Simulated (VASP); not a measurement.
# Hg (Fm-3m) in VASP: relaxation of cell and atoms with PBE

Aim: the relaxation of cell and atoms of Hg with PBE.

Program: VASP 6.6.1. These are calculated values, not measurements. Logs are shortened: lines on timing, memory, paths and dates and some standing lists are left out, and cuts for length are marked.

## 1. The cell of the first run

The structure is cubic, space group Fm-3m (No. 225). The conventional cell has a = 4.519 Å, b = 4.519 Å, c = 4.519 Å, α = 90.00°, β = 90.00°, γ = 90.00°. Within 4.2 Å of Hg (site symmetry m-3m) lie 12 Hg at 3.20 Å.

## 2. Relaxation of cell and atoms, PBE

Contents of INCAR:

```
SYSTEM = Hg
ALGO = All
EDIFF = 1E-7
EDIFFG = -0.01
ENCUT = 500
GGA = PE
GGA_COMPAT = .False.
IBRION = 2
ISEARCH = 1
ISIF = 3
ISMEAR = -1
KPAR = 4
LASPH = .True.
LCHARG = .False.
LREAL = .False.
LWAVE = .False.
NELM = 300
NELMIN = 4
NSW = 80
PREC = Accurate
SIGMA = 0.1
```

Contents of KPOINTS:

```
k-points
0
Gamma
  12 12 12
  0 0 0
```

Contents of POSCAR:

```
Hg
1.0
    0.0000000000      2.2595506664      2.2595506664
    2.2595506664      0.0000000000      2.2595506664
    2.2595506664      2.2595506664      0.0000000000
Hg
1
Direct
    0.0000000000      0.0000000000      0.0000000000
```

Potentials or basis: VASP PAW PBE potentials, release 64 (Hg).

Started as:

```
> cat potpaw_PBE.64/Hg/POTCAR > POTCAR
> mpirun -np 4 vasp_std > vasp.out
```

OUTCAR:

```text
SYSTEM = Hg
   EDIFF = 1E-7
   EDIFFG = -0.01
   ENCUT = 500
   GGA = PE
   IBRION = 2
   ISIF = 3
   ISMEAR = -1
   LASPH = .True.
   LREAL = .False.
   NELM = 300
   NELMIN = 4
   NSW = 80
   PREC = Accurate

 ion  position               nearest neighbor table
   1  0.000  0.000  0.000-

  LATTYP: Found a face centered cubic cell.
 ALAT       =     4.5191013328

  Lattice vectors:

 A1 = (   0.0000000000,   2.2595506664,   2.2595506664)
 A2 = (   2.2595506664,   0.0000000000,   2.2595506664)
 A3 = (   2.2595506664,   2.2595506664,   0.0000000000)

Analysis of symmetry for initial positions (statically):
=====================================================================
 Subroutine PRICEL returns:
 Original cell was already a primitive cell.

 Routine SETGRP: Setting up the symmetry group for a
 face centered cubic supercell.

 Subroutine GETGRP returns: Found 48 space group operations
 (whereof 48 operations were pure point group operations)
 out of a pool of 48 trial point group operations.

The static configuration has the point symmetry O_h .

Analysis of symmetry for dynamics (positions and initial velocities):
=====================================================================
 Subroutine PRICEL returns:
 Original cell was already a primitive cell.

 Routine SETGRP: Setting up the symmetry group for a
 face centered cubic supercell.

 Subroutine GETGRP returns: Found 48 space group operations
 (whereof 48 operations were pure point group operations)
 out of a pool of 48 trial point group operations.

The dynamic configuration has the point symmetry O_h .

 Subroutine INISYM returns: Found 48 space group operations
 (whereof 48 operations are pure point group operations),
 and found     1 'primitive' translations

----------------------------------------------------------------------------------------

                                     Primitive cell

  volume of cell :      23.0726

  direct lattice vectors                    reciprocal lattice vectors
     0.000000000  2.259550666  2.259550666    -0.221282934  0.221282934  0.221282934
     2.259550666  0.000000000  2.259550666     0.221282934 -0.221282934  0.221282934
     2.259550666  2.259550666  0.000000000     0.221282934  0.221282934 -0.221282934

  length of vectors
     3.195487197  3.195487197  3.195487197     0.383273284  0.383273284  0.383273284

  position of ions in fractional coordinates (direct lattice)
     0.000000000  0.000000000  0.000000000

  ion indices of the primitive-cell ions
   primitive index   ion index
                 1           1

----------------------------------------------------------------------------------------

 KPOINTS: k-points

Automatic generation of k-mesh.
 Grid dimensions read from file:
 generate k-points for:   12   12   12

 Generating k-lattice:

  Cartesian coordinates                     Fractional coordinates (reciprocal lattice)
    -0.018440244  0.018440244  0.018440244     0.083333333  0.000000000  0.000000000
     0.018440244 -0.018440244  0.018440244     0.000000000  0.083333333  0.000000000
     0.018440244  0.018440244 -0.018440244     0.000000000  0.000000000  0.083333333

  Length of vectors
     0.031939440  0.031939440  0.031939440

  Shift w.r.t. Gamma in fractional coordinates (k-lattice)
     0.000000000  0.000000000  0.000000000

 Subroutine IBZKPT returns following result:
 ===========================================

 Found     72 irreducible k-points:

 Following reciprocal coordinates:
            Coordinates               Weight
  0.000000  0.000000  0.000000      1.000000
  0.083333  0.000000  0.000000      8.000000
  0.166667  0.000000  0.000000      8.000000
  0.250000  0.000000  0.000000      8.000000
  0.333333  0.000000  0.000000      8.000000
  0.416667  0.000000  0.000000      8.000000
[... 16 lines left out ...]
  0.500000  0.166667  0.000000     24.000000
 -0.416667  0.166667  0.000000     24.000000
 [... further k-points ...]
   k-points           NKPTS =     72   k-points in BZ     NKDIM =     72   number of bands    NBANDS=     10
   number of dos      NEDOS =    301   number of ions     NIONS =      1
   total plane-waves  NPLWV =  13824
   dimension x,y,z NGX =    24 NGY =   24 NGZ =   24
   dimension x,y,z NGXF=    48 NGYF=   48 NGZF=   48
   ions per type =               1
   NGX,Y,Z   is equivalent  to a cutoff of  12.49, 12.49, 12.49 a.u.
   NGXF,Y,Z  is equivalent  to a cutoff of  24.97, 24.97, 24.97 a.u.
 SYSTEM =  Hg
   PREC   = accura    normal or accurate (medium, high low for compatibility)
   ISTART =      0    job   : 0-new  1-cont  2-samecut
   ICHARG =      2    charge: 1-file 2-atom 10-const
   ISPIN  =      1    spin polarized calculation?
   LNONCOLLINEAR =      F non collinear calculations
   LSORBIT =      F    spin-orbit coupling
   LASPH  =      T    aspherical Exc in radial PAW
   ENCUT  =  500.0 eV  36.75 Ry    6.06 a.u.   5.83  5.83  5.83*2*pi/ulx,y,z
   NELM   =    300;   NELMIN=  4; NELMDL= -5     # of ELM steps
   EDIFF  = 0.1E-06   stopping-criterion for ELM
   LREAL  =      F    real-space projection
   EDIFFG = -.1E-01   stopping-criterion for IOM
   NSW    =     80    number of steps for IOM
   IBRION =      2    ionic relax: 0-MD 1-quasi-New 2-CG
   NFREE  =      1    steps in history (QN), initial steepest desc. (CG)
   ISIF   =      3    stress and relaxation
   ISYM   =      2    0-nonsym 1-usesym 2-fastsym
   POTIM  = 0.5000    time-step for ionic-motion
   TEBEG  =    0.0;   TEEND  =   0.0 temperature during run
   PSTRESS=    0.0 pullay stress
   NELECT =      12.0000    total number of electrons
   NUPDOWN=      -1.0000    fix difference up-down
   EMIN   =  10.00;   EMAX   =-10.00  energy-range for DOS
   EFERMI =   0.00;   METHOD = LEGACY
   ISMEAR =    -1;   SIGMA  =   0.10  broadening in eV -4-tet -1-fermi 0-gaus
   EFERMI_NEDOS =   21; number of points for ismear=-14 and -15
   IALGO  =     58    algorithm
   IMIX   =      4    mixing-type and parameters
     AMIX     =   0.40;   BMIX     =  1.00
     AMIX_MAG =   1.60;   BMIX_MAG =  1.00
  volume/ion in A,a.u.               =      23.07       155.70
  Fermi-wavevector in a.u.,A,eV,Ry     =   1.316547  2.487914 23.582938  1.733297
  Thomas-Fermi vector in A             =   2.446652
   LORBIT       =      0    0 simple, 1 ext, 2 COOP (PROOUT), +10 PAW based schemes
   GGA     = PE    functional components
   LHFCALC =     F    Hartree Fock is set to
   AEXX    =    0.0000 exact exchange contribution
   IVDW    =     0    specifies the selected vdW correction
   LEPSILON=     F    determine dielectric tensor
   LRPA    =     F    only Hartree local field effects (RPA)
 conjugate gradient relaxation of ions
 non-spin polarized calculation
  energy-cutoff  :      500.00
  volume of cell :       23.07
 maximum number of plane-waves:       604
   NGX = 11   NGY = 11   NGZ = 11

--------------------------------------- Ionic step        1  -------------------------------------------

 number of electron      12.0000001 magnetization

 Free energy of the ion-electron system (eV)
  ---------------------------------------------------
  ext. energy  EPLUGINS =         0.00000000
  ---------------------------------------------------
  free energy    TOTEN  =        -0.08481977 eV

  energy without entropy =       -0.07515685  energy(sigma->0) =       -0.07998831

------------------------ aborting loop because EDIFF is reached ----------------------------------------

  FORCE on cell =-STRESS in cart. coord.  units (eV):
  Direction    XX          YY          ZZ          XY          YZ          ZX
  --------------------------------------------------------------------------------------
  -------------------------------------------------------------------------------------
  Total        0.8658388      0.8658388      0.8658388      0.0000000      0.0000000      0.0000000
  in kB       60.1244856     60.1244856     60.1244856      0.0000000      0.0000000      0.0000000
  external PRESSURE =      60.1244856 kB  Pullay stress =       0.0000000 kB

 VOLUME and BASIS-vectors are now :
 -----------------------------------------------------------------------------
  energy-cutoff  :      500.00
  volume of cell :       23.07
      direct lattice vectors                 reciprocal lattice vectors
     0.000000000  2.259550666  2.259550666    -0.221282934  0.221282934  0.221282934
     2.259550666  0.000000000  2.259550666     0.221282934 -0.221282934  0.221282934
     2.259550666  2.259550666  0.000000000     0.221282934  0.221282934 -0.221282934
[... 783 lines left out ...]
 POSITION                                       TOTAL-FORCE (eV/Angst)
 -----------------------------------------------------------------------------------
      0.00000      0.00000      0.00000        -0.000000      0.000000     -0.000000
 -----------------------------------------------------------------------------------
    total drift:                               -0.000000      0.000000     -0.000000

  FREE ENERGIE OF THE ION-ELECTRON SYSTEM (eV)
  ---------------------------------------------------
  free  energy   TOTEN  =        -0.1566149294 eV

  energy  without entropy=       -0.1564641183  energy(sigma->0) =       -0.15653952

--------------------------------------- Ionic step        6  -------------------------------------------

 number of electron      12.0000003 magnetization

 Free energy of the ion-electron system (eV)
  ---------------------------------------------------
  ext. energy  EPLUGINS =         0.00000000
  ---------------------------------------------------
  free energy    TOTEN  =        -0.17399689 eV

  energy without entropy =       -0.17126047  energy(sigma->0) =       -0.17262868

 E-fermi :   0.3439     XC(G=0):  -9.2071

 val. band max:        0.2887310105   @ k =   0.5000   0.0000   0.0000
 cond. band min:       0.6599886374   @ k =   0.5000   0.0833   0.0000
 fundamental gap:      0.3712576269
 Fermi energy:         0.3439311526

 k-point     1 :       0.0000    0.0000    0.0000
  band No.  band energies     occupation
      1      -6.1687      2.00000
      2      -5.5196      2.00000
      3      -5.5196      2.00000
      4      -5.5196      2.00000
      5      -5.1920      2.00000
      6      -5.1920      2.00000
      7      12.7111      0.00000
      8      12.7111      0.00000
      9      12.7111      0.00000
     10      13.5341      0.00000
[... 321 lines left out ...]
 POSITION                                       TOTAL-FORCE (eV/Angst)
 -----------------------------------------------------------------------------------
      0.00000      0.00000      0.00000         0.000000      0.000000     -0.000000
 -----------------------------------------------------------------------------------
    total drift:                               -0.000000      0.000000     -0.000000

  FREE ENERGIE OF THE ION-ELECTRON SYSTEM (eV)
  ---------------------------------------------------
  free  energy   TOTEN  =        -0.1739968855 eV

  energy  without entropy=       -0.1712596668  energy(sigma->0) =       -0.17262828

 reached required accuracy - stopping structural energy minimisation
```

Run time: 27 s. Hardware: 4 MPI ranks of Intel Xeon Platinum 8559C (Emerald Rapids), shared host; peak memory 0.15 GiB.

Results:

```yaml
Free_energy: -0.1740 eV
Relaxed_volume: 32.11 Å³/atom
Relaxed_cell: a = 3.568 Å, b = 3.568 Å, c = 3.568 Å, α = 60.00°, β = 60.00°, γ = 60.00°
Space_group_after_relaxing_to_0.1_Å: Fm-3m (No. 225)
Energy_gained_by_relaxing: 89.2 meV/atom
Ionic_steps: 6
Pressure_after_relaxing: 0.0 GPa
```

Step by step:
| step | energy change (eV) | largest force (eV/Å) | pressure (GPa) | volume (Å³) |
| --- | --- | --- | --- | --- |
| 1 | 0.0000 | 0.0000 | 6.01 | 23.07 |
| 2 | -0.0657 | 0.0000 | 1.68 | 26.09 |
| 3 | -0.0767 | 0.0000 | 0.88 | 27.56 |
| 4 | -0.0880 | 0.0000 | 0.30 | 30.68 |
| 5 | -0.0718 | 0.0000 | -0.88 | 37.59 |
| 6 | -0.0892 | 0.0000 | -0.03 | 32.11 |

Final structure:
```cif
data_structure
_symmetry_space_group_name_H-M 'P 1'
_symmetry_Int_Tables_number 1
_cell_length_a 3.5678
_cell_length_b 3.5678
_cell_length_c 3.5678
_cell_angle_alpha 60.000
_cell_angle_beta 60.000
_cell_angle_gamma 60.000
_cell_volume 32.11
loop_
_atom_site_label
_atom_site_type_symbol
_atom_site_fract_x
_atom_site_fract_y
_atom_site_fract_z
_atom_site_occupancy
Hg1 Hg 0.00000 0.00000 0.00000 1
```

Caveat: the volume moved by over 15 % at a fixed basis, so the end points are rough; spin-orbit coupling is left out, which moves the levels of the heavy elements.
